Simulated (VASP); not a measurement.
# SnO in VASP: notebook

Runs on SnO. Level: PBE+D3(BJ). Tasks: single point.

Everything below comes from runs of VASP 6.6.1. Logs are shortened: lines on timing, memory, paths and dates and some standing lists are left out, and cuts for length are marked.

### Step 1. The cell of the first run

The cell holds a slab with vacuum, 8 atoms: a = 3.940 Å, b = 3.376 Å, c = 22.827 Å, α = 90.00°, β = 90.00°, γ = 90.00°.

### Step 2. Single point, PBE+D3(BJ) (layers slid over each other)

The input, INCAR:

```
ALGO = Normal ; DIPOL = 0.5 0.5 0.401
EDIFF = 1E-6 ; ENCUT = 520
GGA = PE ; GGA_COMPAT = False
IDIPOL = 3 ; ISIF = 2
ISMEAR = 0 ; IVDW = 12
LASPH = True ; LCHARG = True
LDIPOL = True ; LELF = True
LREAL = False ; LVACPOTAV = True
LVHAR = True ; LWAVE = False
NBANDS = 50 ; NELM = 120
NELMDL = -8 ; PREC = Accurate
SIGMA = 0.05
```

The input, KPOINTS:

```
k-points
0
Gamma
  7 8 1
```

The input, POSCAR:

```
SnO
1.0
    3.9397257363      0.0000000000      0.0000000000
    0.0000000000      3.3762903393      0.0000000000
    0.0000000000      0.0000000000     22.8268120960
Sn O
4 4
Direct
    0.1289479772      0.2500000000      0.3138154385
    0.6289479772      0.7500000000      0.1971365945
    0.7956146439      0.9166666667      0.6057268110
    0.2956146439      0.4166666667      0.4890479670
    0.4310520228      0.7500000000      0.2846288094
   -0.0689479772      0.2500000000      0.2263232236
    0.4935105983      0.4166666667      0.5765401819
    0.9935105983      0.9166666667      0.5182345961
```

Potentials or basis: VASP PAW PBE potentials, release 64 (Sn_d, O).

On the command line:

```
> cat potpaw_PBE.64/Sn_d/POTCAR potpaw_PBE.64/O/POTCAR > POTCAR
> mpirun -np 1 vasp_std > vasp.out
```

OUTCAR:

```text
EDIFF = 1E-6
   ENCUT = 520
   GGA = PE
   ISIF = 2
   ISMEAR = 0
   IVDW = 12
   LASPH = True
   LREAL = False
   NELM = 120
   NELMDL = -8
   PREC = Accurate
 IVDW          = 12

 ion  position               nearest neighbor table
   1  0.129  0.250  0.314-   6 2.14   5 2.17   5 2.17   2 3.72   2 3.72   2 3.72   2 3.72
   2  0.629  0.750  0.197-   5 2.14   6 2.17   6 2.17   1 3.72   1 3.72   1 3.72   1 3.72
   3  0.796  0.917  0.606-   8 2.14   7 2.17   7 2.17   4 3.72   4 3.72   4 3.72   4 3.72
   4  0.296  0.417  0.489-   7 2.14   8 2.17   8 2.17   3 3.72   3 3.72   3 3.72   3 3.72
   5  0.431  0.750  0.285-   2 2.14   1 2.17   1 2.17
   6  0.931  0.250  0.226-   1 2.14   2 2.17   2 2.17
   7  0.494  0.417  0.577-   4 2.14   3 2.17   3 2.17
   8  0.994  0.917  0.518-   3 2.14   4 2.17   4 2.17

  LATTYP: Found a simple orthorhombic cell.
 ALAT       =     3.3762903393
 B/A-ratio  =     1.1668800193
 C/A-ratio  =     6.7609150286

  Lattice vectors:

 A1 = (   0.0000000000,  -3.3762903393,   0.0000000000)
 A2 = (   3.9397257363,   0.0000000000,   0.0000000000)
 A3 = (   0.0000000000,   0.0000000000,  22.8268120960)

Analysis of symmetry for initial positions (statically):
=====================================================================
 Subroutine PRICEL returns:
 Original cell was already a primitive cell.

 Routine SETGRP: Setting up the symmetry group for a
 simple orthorhombic supercell.

 Subroutine GETGRP returns: Found  2 space group operations
 (whereof  1 operations were pure point group operations)
 out of a pool of  8 trial point group operations.

The static configuration has the point symmetry C_1 .
 The point group associated with its full space group is S_2 .

Analysis of symmetry for dynamics (positions and initial velocities):
=====================================================================
 Subroutine PRICEL returns:
 Original cell was already a primitive cell.

 Routine SETGRP: Setting up the symmetry group for a
 simple orthorhombic supercell.

 Subroutine GETGRP returns: Found  2 space group operations
 (whereof  1 operations were pure point group operations)
 out of a pool of  8 trial point group operations.

The dynamic configuration has the point symmetry C_1 .
 The point group associated with its full space group is S_2 .

 Subroutine INISYM returns: Found  2 space group operations
 (whereof  1 operations are pure point group operations),
 and found     1 'primitive' translations

----------------------------------------------------------------------------------------

                                     Primitive cell

  volume of cell :     303.6344

  direct lattice vectors                    reciprocal lattice vectors
     3.939725736  0.000000000  0.000000000     0.253824775  0.000000000  0.000000000
     0.000000000  3.376290339  0.000000000     0.000000000  0.296183059  0.000000000
     0.000000000  0.000000000 22.826812096     0.000000000  0.000000000  0.043808132

  length of vectors
     3.939725736  3.376290339 22.826812096     0.253824775  0.296183059  0.043808132

  position of ions in fractional coordinates (direct lattice)
     0.128947977  0.250000000  0.313815439
     0.628947977  0.750000000  0.197136595
     0.795614644  0.916666667  0.605726811
     0.295614644  0.416666667  0.489047967
     0.431052023  0.750000000  0.284628809
     0.931052023  0.250000000  0.226323224
     0.493510598  0.416666667  0.576540182
     0.993510598  0.916666667  0.518234596

  ion indices of the primitive-cell ions
   primitive index   ion index
                 1           1
                 2           2
                 3           3
                 4           4
                 5           5
                 6           6
                 7           7
                 8           8

----------------------------------------------------------------------------------------

 KPOINTS: k-points

Automatic generation of k-mesh.
 Grid dimensions read from file:
 generate k-points for:    7    8    1

 Generating k-lattice:

  Cartesian coordinates                     Fractional coordinates (reciprocal lattice)
     0.036260682  0.000000000  0.000000000     0.142857143  0.000000000  0.000000000
     0.000000000  0.037022882  0.000000000     0.000000000  0.125000000  0.000000000
     0.000000000  0.000000000  0.043808132     0.000000000  0.000000000  1.000000000

  Length of vectors
     0.036260682  0.037022882  0.043808132

  Shift w.r.t. Gamma in fractional coordinates (k-lattice)
     0.000000000  0.000000000  0.000000000

 Subroutine IBZKPT returns following result:
 ===========================================

 Found     29 irreducible k-points:

 Following reciprocal coordinates:
            Coordinates               Weight
  0.000000  0.000000  0.000000      1.000000
  0.142857  0.000000  0.000000      2.000000
  0.285714  0.000000  0.000000      2.000000
  0.428571  0.000000  0.000000      2.000000
  0.000000  0.125000  0.000000      2.000000
  0.142857  0.125000  0.000000      2.000000
[... 16 lines left out ...]
 -0.285714  0.375000  0.000000      2.000000
  0.428571  0.375000  0.000000      2.000000
 [... further k-points ...]
   k-points           NKPTS =     29   k-points in BZ     NKDIM =     29   number of bands    NBANDS=     50
   number of dos      NEDOS =    301   number of ions     NIONS =      8
   total plane-waves  NPLWV = 151200
   dimension x,y,z NGX =    30 NGY =   28 NGZ =  180
   dimension x,y,z NGXF=    60 NGYF=   56 NGZF=  360
   ions per type =               4   4
   NGX,Y,Z   is equivalent  to a cutoff of  12.66, 13.79, 13.11 a.u.
   NGXF,Y,Z  is equivalent  to a cutoff of  25.32, 27.57, 26.22 a.u.
 SYSTEM =  unknown system
   PREC   = accura    normal or accurate (medium, high low for compatibility)
   ISTART =      0    job   : 0-new  1-cont  2-samecut
   ICHARG =      2    charge: 1-file 2-atom 10-const
   ISPIN  =      1    spin polarized calculation?
   LNONCOLLINEAR =      F non collinear calculations
   LSORBIT =      F    spin-orbit coupling
   LASPH  =      T    aspherical Exc in radial PAW
   ENCUT  =  520.0 eV  38.22 Ry    6.18 a.u.   7.33  6.28 42.44*2*pi/ulx,y,z
   NELM   =    120;   NELMIN=  2; NELMDL= -8     # of ELM steps
   EDIFF  = 0.1E-05   stopping-criterion for ELM
   LREAL  =      F    real-space projection
   EDIFFG = 0.1E-04   stopping-criterion for IOM
   NSW    =      0    number of steps for IOM
   IBRION =     -1    ionic relax: 0-MD 1-quasi-New 2-CG
   NFREE  =      0    steps in history (QN), initial steepest desc. (CG)
   ISIF   =      2    stress and relaxation
   ISYM   =      2    0-nonsym 1-usesym 2-fastsym
   POTIM  = 0.5000    time-step for ionic-motion
   TEBEG  =    0.0;   TEEND  =   0.0 temperature during run
   PSTRESS=    0.0 pullay stress
   NELECT =      80.0000    total number of electrons
   NUPDOWN=      -1.0000    fix difference up-down
   EMIN   =  10.00;   EMAX   =-10.00  energy-range for DOS
   EFERMI =   0.00;   METHOD = LEGACY
   ISMEAR =     0;   SIGMA  =   0.05  broadening in eV -4-tet -1-fermi 0-gaus
   EFERMI_NEDOS =   21; number of points for ismear=-14 and -15
   IALGO  =     38    algorithm
   IMIX   =      4    mixing-type and parameters
     AMIX     =   0.40;   BMIX     =  1.00
     AMIX_MAG =   1.60;   BMIX_MAG =  1.00
  volume/ion in A,a.u.               =      37.95       256.13
  Fermi-wavevector in a.u.,A,eV,Ry     =   1.049513  1.983292 14.986511  1.101477
  Thomas-Fermi vector in A             =   2.184479
   LORBIT       =      0    0 simple, 1 ext, 2 COOP (PROOUT), +10 PAW based schemes
   GGA     = PE    functional components
   LHFCALC =     F    Hartree Fock is set to
   AEXX    =    0.0000 exact exchange contribution
   IVDW    =    12    specifies the selected vdW correction
   LEPSILON=     F    determine dielectric tensor
   LRPA    =     F    only Hartree local field effects (RPA)
 non-spin polarized calculation
 Gauss-broadening in eV      SIGMA  =   0.05
  energy-cutoff  :      520.00
  volume of cell :      303.63
 maximum number of plane-waves:      8229
 NGX is ok and might be reduce to    30
   NGX = 15   NGY = 13   NGZ = 85

 dipolmoment           0.000000      0.000000      0.000010 electrons x Angstroem

 number of electron      80.0000012 magnetization

 dipolmoment           0.000000      0.000000     -0.000007 electrons x Angstroem

 Free energy of the ion-electron system (eV)
  ---------------------------------------------------
  ext. energy  EPLUGINS =         0.00000000
  ---------------------------------------------------
  free energy    TOTEN  =       -44.77094191 eV

  energy without entropy =      -44.77094191  energy(sigma->0) =      -44.77094191

 E-fermi :   0.1233     XC(G=0):  -5.5719

 val. band max:       -0.0941070060   @ k =   0.2857   0.3750   0.0000
 cond. band min:       2.0314164346   @ k =   0.0000   0.5000   0.0000
 fundamental gap:      2.1255234405
 Fermi energy:         0.1233348417

 k-point     1 :       0.0000    0.0000    0.0000
  band No.  band energies     occupation
      1     -20.8314      2.00000
      2     -20.8297      2.00000
      3     -20.5220      2.00000
      4     -20.5217      2.00000
      5     -20.4576      2.00000
      6     -20.4565      2.00000
[... 42 lines left out ...]
     49       5.9960      0.00000
     50       6.3391      0.00000

 k-point     2 :       0.1429    0.0000    0.0000
  band No.  band energies     occupation
      1     -20.8207      2.00000
      2     -20.8191      2.00000
      3     -20.5381      2.00000
      4     -20.5377      2.00000
      5     -20.4510      2.00000
      6     -20.4499      2.00000
[... 1158 lines left out ...]
 k-point    24 :       0.4286    0.3750    0.0000
  band No.  band energies     occupation
      1     -20.8144      2.00000
      2     -20.8139      2.00000
      3     -20.7927      2.00000
      4     -20.7916      2.00000
      5     -20.4269      2.00000
      6     -20.4263      2.00000
[... 42 lines left out ...]
     49       6.4297      0.00000
     50       6.5227      0.00000

 [... further k-points ...]

------------------------ aborting loop because EDIFF is reached ----------------------------------------

 Edisp (eV)   -1.33384

 E8    (eV) :    -0.5922

  FORCE on cell =-STRESS in cart. coord.  units (eV):
  Direction    XX          YY          ZZ          XY          YZ          ZX
  --------------------------------------------------------------------------------------
  -------------------------------------------------------------------------------------
  Total       0.04771    -0.02809     0.09240    -0.01822     0.07902     0.17431
  in kB       0.25174    -0.14821     0.48755    -0.09614     0.41698     0.91976
  external pressure =        0.20 kB  Pullay stress =        0.00 kB

 VOLUME and BASIS-vectors are now :
 -----------------------------------------------------------------------------
  energy-cutoff  :      520.00
  volume of cell :      303.63
      direct lattice vectors                 reciprocal lattice vectors
     3.939725736  0.000000000  0.000000000     0.253824775  0.000000000  0.000000000
     0.000000000  3.376290339  0.000000000     0.000000000  0.296183059  0.000000000
     0.000000000  0.000000000 22.826812096     0.000000000  0.000000000  0.043808132

 POSITION                                       TOTAL-FORCE (eV/Angst)
 -----------------------------------------------------------------------------------
      0.50802      0.84407      7.16341        -0.052730     -0.013149      0.127766
      2.47788      2.53222      4.50000        -0.023251     -0.001893     -0.074351
      3.13450      3.09493     13.82681         0.023251      0.001893      0.074351
      1.16464      1.40679     11.16341         0.052730      0.013149     -0.127766
      1.69823      2.53222      6.49717         0.021860     -0.007966      0.042324
      3.66809      0.84407      5.16624         0.017365      0.004043     -0.036118
      1.94430      1.40679     13.16057        -0.017365     -0.004043      0.036118
      3.91416      3.09493     11.82964        -0.021860      0.007966     -0.042324
 -----------------------------------------------------------------------------------
    total drift:                                0.000226      0.000154     -0.000394

  FREE ENERGIE OF THE ION-ELECTRON SYSTEM (eV)
  ---------------------------------------------------
  free  energy   TOTEN  =       -46.1047788520 eV

  energy  without entropy=      -46.1047788519  energy(sigma->0) =      -46.10477885

 vacuum level on the upper side and lower side of the slab         5.114         5.114
```

It took 26 min on 1 thread of Intel Xeon 8259CL, shared host; peak memory 0.61 GiB.

What came out:

* Free energy: -46.1048 eV
* Largest force: 0.139 eV/Å
* Band gap on the k mesh: 2.13 eV (least direct gap 2.19 eV)
* Dispersion energy per atom: -0.167 eV

Forces on the atoms (eV/Å):
```
Sn  -0.053 -0.013  0.128
Sn  -0.023 -0.002 -0.074
Sn   0.023  0.002  0.074
Sn   0.053  0.013 -0.128
O    0.022 -0.008  0.042
O    0.017  0.004 -0.036
O   -0.017 -0.004  0.036
O   -0.022  0.008 -0.042
```

Caveat: the cell differs from its parent crystal (layers slid over each other); spin-orbit coupling is left out, which moves the levels of the heavy elements.

(Continued in part 2 of 2.)
